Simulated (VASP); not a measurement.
# LiTa2H2 (P-3m1) in VASP: single point with PBE

Aim: the single point of LiTa2H2 with PBE.

All numbers are computed with VASP 6.6.1; they aren't measurements. Logs are shortened: lines on timing, memory, paths and dates and some standing lists are left out, and cuts for length are marked.

## (1) The cell of the first run

It takes space group P-3m1 (No. 164, trigonal). The conventional cell has a = 3.692 Å, b = 3.692 Å, c = 5.820 Å, α = 90.00°, β = 90.00°, γ = 120.00°. Li (site symmetry -3m) has 6 H at 2.61 Å and 6 Ta at 2.97 Å within 3.4 Å. Ta (site symmetry 3m) has 4 H at 2.20 to 2.23 Å and 3 Ta at 2.71 Å and 3 Li at 2.97 Å within 3.0 Å. H (site symmetry 3m) has 4 Ta at 2.20 to 2.23 Å and 3 Li at 2.61 Å within 2.9 Å.

The cell was generated, and may not be a known phase.

## (2) Single point, PBE

INCAR

```
  PREC = Accurate
  ENCUT = 750
  EDIFF = 1E-6
  ISMEAR = 0
  SIGMA = 0.1
  LREAL = False
  LASPH = True
  NELM = 120
  ALGO = Normal
  ISIF = 2
  LWAVE = False
  LCHARG = False
  GGA = PE
  NBANDS = 22
  GGA_COMPAT = False
```

KPOINTS

```
Automatic mesh
0
Gamma
  6 6 4
```

POSCAR

```
LiTa2H2
1.0
    3.6915465000      0.0000000000      0.0000000000
   -1.8457732500      3.1969730400      0.0000000000
    0.0000000000      0.0000000000      5.8196561600
Li Ta H
1 2 2
Direct
    0.0000000000      0.0000000000      0.0000000000
    0.3333333300      0.6666666700      0.6442000300
    0.6666666700      0.3333333300      0.3557999700
    0.3333333300      0.6666666700      0.2601999900
    0.6666666700      0.3333333300      0.7398000100
```

Potentials or basis: VASP PAW PBE potentials, release 64 (Li_sv, Ta_pv, H).

Command:

```
cat potpaw_PBE.64/Li_sv/POTCAR potpaw_PBE.64/Ta_pv/POTCAR potpaw_PBE.64/H/POTCAR > POTCAR
mpirun -np 1 vasp_std > vasp.out
```

OUTCAR:

```text
PREC = Accurate
   ENCUT = 750
   EDIFF = 1E-6
   ISMEAR = 0
   LREAL = False
   LASPH = True
   NELM = 120
   ISIF = 2
   GGA = PE

 ion  position               nearest neighbor table
   1  0.000  0.000  0.000-   2 2.97   3 2.97   2 2.97   3 2.97   3 2.97   2 2.97
   2  0.333  0.667  0.644-   5 2.20   5 2.20   5 2.20   4 2.23   3 2.71   3 2.71   3 2.71   1 2.97
                             1 2.97   1 2.97
   3  0.667  0.333  0.356-   4 2.20   4 2.20   4 2.20   5 2.23   2 2.71   2 2.71   2 2.71   1 2.97
                             1 2.97   1 2.97
   4  0.333  0.667  0.260-   3 2.20   3 2.20   3 2.20   2 2.23
   5  0.667  0.333  0.740-   2 2.20   2 2.20   2 2.20   3 2.23

  LATTYP: Found a hexagonal cell.
 ALAT       =     3.6915465000
 C/A-ratio  =     1.5764818783

  Lattice vectors:

 A1 = (   3.6915465000,   0.0000000000,   0.0000000000)
 A2 = (  -1.8457732500,   3.1969730400,   0.0000000000)
 A3 = (   0.0000000000,   0.0000000000,   5.8196561600)

Analysis of symmetry for initial positions (statically):
=====================================================================
 Subroutine PRICEL returns:
 Original cell was already a primitive cell.

 Routine SETGRP: Setting up the symmetry group for a
 hexagonal supercell.

 Subroutine GETGRP returns: Found 12 space group operations
 (whereof 12 operations were pure point group operations)
 out of a pool of 24 trial point group operations.

The static configuration has the point symmetry D_3d.

Analysis of symmetry for dynamics (positions and initial velocities):
=====================================================================
 Subroutine PRICEL returns:
 Original cell was already a primitive cell.

 Routine SETGRP: Setting up the symmetry group for a
 hexagonal supercell.

 Subroutine GETGRP returns: Found 12 space group operations
 (whereof 12 operations were pure point group operations)
 out of a pool of 24 trial point group operations.

The dynamic configuration has the point symmetry D_3d.

 Subroutine INISYM returns: Found 12 space group operations
 (whereof 12 operations are pure point group operations),
 and found     1 'primitive' translations

----------------------------------------------------------------------------------------

                                     Primitive cell

  volume of cell :      68.6823

  direct lattice vectors                    reciprocal lattice vectors
     3.691546500  0.000000000  0.000000000     0.270889179  0.156397941  0.000000000
    -1.845773250  3.196973040  0.000000000     0.000000000  0.312795881  0.000000000
     0.000000000  0.000000000  5.819656160     0.000000000  0.000000000  0.171831457

  length of vectors
     3.691546500  3.691546493  5.819656160     0.312795881  0.312795881  0.171831457

  position of ions in fractional coordinates (direct lattice)
     0.000000000  0.000000000  0.000000000
     0.333333330  0.666666670  0.644200030
     0.666666670  0.333333330  0.355799970
     0.333333330  0.666666670  0.260199990
     0.666666670  0.333333330  0.739800010

  ion indices of the primitive-cell ions
   primitive index   ion index
                 1           1
                 2           2
                 3           3
                 4           4
                 5           5

----------------------------------------------------------------------------------------

 KPOINTS: Automatic mesh

Automatic generation of k-mesh.
 Grid dimensions read from file:
 generate k-points for:    6    6    4

 Generating k-lattice:

  Cartesian coordinates                     Fractional coordinates (reciprocal lattice)
     0.045148196  0.026066323  0.000000000     0.166666667  0.000000000  0.000000000
     0.000000000  0.052132647  0.000000000     0.000000000  0.166666667  0.000000000
     0.000000000  0.000000000  0.042957864     0.000000000  0.000000000  0.250000000

  Length of vectors
     0.052132647  0.052132647  0.042957864

  Shift w.r.t. Gamma in fractional coordinates (k-lattice)
     0.000000000  0.000000000  0.000000000

 Subroutine IBZKPT returns following result:
 ===========================================

 Found     24 irreducible k-points:

 Following reciprocal coordinates:
            Coordinates               Weight
  0.000000  0.000000  0.000000      1.000000
  0.166667  0.000000  0.000000      6.000000
  0.333333  0.000000  0.000000      6.000000
  0.500000  0.000000  0.000000      3.000000
  0.166667  0.166667  0.000000      6.000000
  0.333333  0.166667  0.000000     12.000000
[... 16 lines left out ...]
  0.333333  0.166667  0.500000     12.000000
  0.333333  0.333333  0.500000      2.000000
   k-points           NKPTS =     24   k-points in BZ     NKDIM =     24   number of bands    NBANDS=     22
   number of dos      NEDOS =    301   number of ions     NIONS =      5
   total plane-waves  NPLWV =  69984
   dimension x,y,z NGX =    36 NGY =   36 NGZ =   54
   dimension x,y,z NGXF=    72 NGYF=   72 NGZF=  108
   ions per type =               1   2   2
   NGX,Y,Z   is equivalent  to a cutoff of  16.21, 16.21, 15.43 a.u.
   NGXF,Y,Z  is equivalent  to a cutoff of  32.42, 32.42, 30.85 a.u.
 SYSTEM =  unknown system
   PREC   = accura    normal or accurate (medium, high low for compatibility)
   ISTART =      0    job   : 0-new  1-cont  2-samecut
   ICHARG =      2    charge: 1-file 2-atom 10-const
   ISPIN  =      1    spin polarized calculation?
   LNONCOLLINEAR =      F non collinear calculations
   LSORBIT =      F    spin-orbit coupling
   LASPH  =      T    aspherical Exc in radial PAW
   ENCUT  =  750.0 eV  55.12 Ry    7.42 a.u.   8.24  8.24 13.00*2*pi/ulx,y,z
   NELM   =    120;   NELMIN=  2; NELMDL= -5     # of ELM steps
   EDIFF  = 0.1E-05   stopping-criterion for ELM
   LREAL  =      F    real-space projection
   EDIFFG = 0.1E-04   stopping-criterion for IOM
   NSW    =      0    number of steps for IOM
   IBRION =     -1    ionic relax: 0-MD 1-quasi-New 2-CG
   NFREE  =      0    steps in history (QN), initial steepest desc. (CG)
   ISIF   =      2    stress and relaxation
   ISYM   =      2    0-nonsym 1-usesym 2-fastsym
   POTIM  = 0.5000    time-step for ionic-motion
   TEBEG  =    0.0;   TEEND  =   0.0 temperature during run
   PSTRESS=    0.0 pullay stress
   NELECT =      27.0000    total number of electrons
   NUPDOWN=      -1.0000    fix difference up-down
   EMIN   =  10.00;   EMAX   =-10.00  energy-range for DOS
   EFERMI =   0.00;   METHOD = LEGACY
   ISMEAR =     0;   SIGMA  =   0.10  broadening in eV -4-tet -1-fermi 0-gaus
   EFERMI_NEDOS =   21; number of points for ismear=-14 and -15
   IALGO  =     38    algorithm
   IMIX   =      4    mixing-type and parameters
     AMIX     =   0.40;   BMIX     =  1.00
     AMIX_MAG =   1.60;   BMIX_MAG =  1.00
  volume/ion in A,a.u.               =      13.74        92.70
  Fermi-wavevector in a.u.,A,eV,Ry     =   1.199263  2.266279 19.568340  1.438232
  Thomas-Fermi vector in A             =   2.335131
   LORBIT       =      0    0 simple, 1 ext, 2 COOP (PROOUT), +10 PAW based schemes
   GGA     = PE    functional components
   LHFCALC =     F    Hartree Fock is set to
   AEXX    =    0.0000 exact exchange contribution
   IVDW    =     0    specifies the selected vdW correction
   LEPSILON=     F    determine dielectric tensor
   LRPA    =     F    only Hartree local field effects (RPA)
 non-spin polarized calculation
 Gauss-broadening in eV      SIGMA  =   0.10
  energy-cutoff  :      750.00
  volume of cell :       68.68
 maximum number of plane-waves:      3224
 NGX is ok and might be reduce to    36

 number of electron      27.0000000 magnetization

 Free energy of the ion-electron system (eV)
  ---------------------------------------------------
  ext. energy  EPLUGINS =         0.00000000
  ---------------------------------------------------
  free energy    TOTEN  =       -30.07639537 eV

  energy without entropy =      -30.06531566  energy(sigma->0) =      -30.07085552

 E-fermi :   3.4701     XC(G=0): -10.2905

 val. band max:        3.4598188824   @ k =   0.1667   0.1667   0.0000
 cond. band min:       3.5018687415   @ k =   0.3333   0.1667   0.5000
 fundamental gap:      0.0420498591
 Fermi energy:         3.4700835662

 k-point     1 :       0.0000    0.0000    0.0000
  band No.  band energies     occupation
      1     -42.7259      2.00000
      2     -31.3583      2.00000
      3     -31.1878      2.00000
      4     -31.1878      2.00000
      5     -30.7948      2.00000
      6     -30.7659      2.00000
[... 14 lines left out ...]
     21       7.3247      0.00000
     22       8.7095      0.00000

 k-point     2 :       0.1667    0.0000    0.0000
  band No.  band energies     occupation
      1     -42.7256      2.00000
      2     -31.3725      2.00000
      3     -31.2593      2.00000
      4     -31.2122      2.00000
      5     -30.7698      2.00000
      6     -30.7521      2.00000
[... 14 lines left out ...]
     21       8.2638      0.00000
     22       9.5891      0.00000

 k-point     3 :       0.3333    0.0000    0.0000
  band No.  band energies     occupation
      1     -42.7249      2.00000
      2     -31.4119      2.00000
      3     -31.3638      2.00000
      4     -31.2567      2.00000
      5     -30.7496      2.00000
      6     -30.7289      2.00000
[... 14 lines left out ...]
     21       8.1141      0.00000
     22       9.6110      0.00000
[... 476 lines left out ...]
 k-point    23 :       0.3333    0.1667    0.5000
  band No.  band energies     occupation
      1     -42.7245      2.00000
      2     -31.4251      2.00000
      3     -31.3965      2.00000
      4     -31.3031      2.00000
      5     -30.7277      2.00000
      6     -30.7142      2.00000
[... 14 lines left out ...]
     21       8.1306      0.00000
     22       9.1047      0.00000

 k-point    24 :       0.3333    0.3333    0.5000
  band No.  band energies     occupation
      1     -42.7244      2.00000
      2     -31.4101      2.00000
      3     -31.4101      2.00000
      4     -31.3508      2.00000
      5     -30.7205      2.00000
      6     -30.6959      2.00000
[... 14 lines left out ...]
     21       7.6565      0.00000
     22       7.6565      0.00000

------------------------ aborting loop because EDIFF is reached ----------------------------------------

  FORCE on cell =-STRESS in cart. coord.  units (eV):
  Direction    XX          YY          ZZ          XY          YZ          ZX
  --------------------------------------------------------------------------------------
  -------------------------------------------------------------------------------------
  Total       -5.7688358     -5.7688358     -1.4646728      0.0000000      0.0000000      0.0000000
  in kB     -134.5718173   -134.5718166    -34.1669775      0.0000000      0.0000000      0.0000000
  external PRESSURE =    -101.1035371 kB  Pullay stress =       0.0000000 kB

 VOLUME and BASIS-vectors are now :
 -----------------------------------------------------------------------------
  energy-cutoff  :      750.00
  volume of cell :       68.68
      direct lattice vectors                 reciprocal lattice vectors
     3.691546500  0.000000000  0.000000000     0.270889179  0.156397941  0.000000000
    -1.845773250  3.196973040  0.000000000     0.000000000  0.312795881  0.000000000
     0.000000000  0.000000000  5.819656160     0.000000000  0.000000000  0.171831457

 POSITION                                       TOTAL-FORCE (eV/Angst)
 -----------------------------------------------------------------------------------
      0.00000      0.00000      0.00000        -0.000000      0.000000      0.000000
     -0.00000      2.13132      3.74902        -0.000000      0.000000      0.247419
      1.84577      1.06566      2.07063         0.000000     -0.000000     -0.247419
     -0.00000      2.13132      1.51427         0.000000     -0.000000      0.679492
      1.84577      1.06566      4.30538        -0.000000      0.000000     -0.679492
 -----------------------------------------------------------------------------------
    total drift:                               -0.000000      0.000000      0.000000

  FREE ENERGIE OF THE ION-ELECTRON SYSTEM (eV)
  ---------------------------------------------------
  free  energy   TOTEN  =       -30.0763953729 eV

  energy  without entropy=      -30.0653156588  energy(sigma->0) =      -30.07085552
```

It took 2.2 min on 1 thread of Intel Xeon 8481C, shared host; peak memory 0.27 GiB.

What came out:

- Free energy: -30.0764 eV
- Pressure: -10.1 GPa
- Largest force: 0.679 eV/Å
- Band gap on the k mesh: zero (an odd number of electrons rules out a gap without spin polarisation)

Forces on the atoms (eV/Å):
```
Li   0.000  0.000  0.000
Ta   0.000  0.000  0.247
Ta   0.000  0.000 -0.247
H    0.000  0.000  0.679
H    0.000  0.000 -0.679
```

Stress tensor (GPa, compression positive):
```
-13.46   0.00   0.00
  0.00 -13.46   0.00
  0.00   0.00  -3.42
```

Caveat: the stress differs along the axes, from -13 to -3 GPa; spin-orbit coupling is left out, which moves the levels of the heavy elements.

The gap in the log of VASP goes by the Fermi energy; the results here count the filled bands.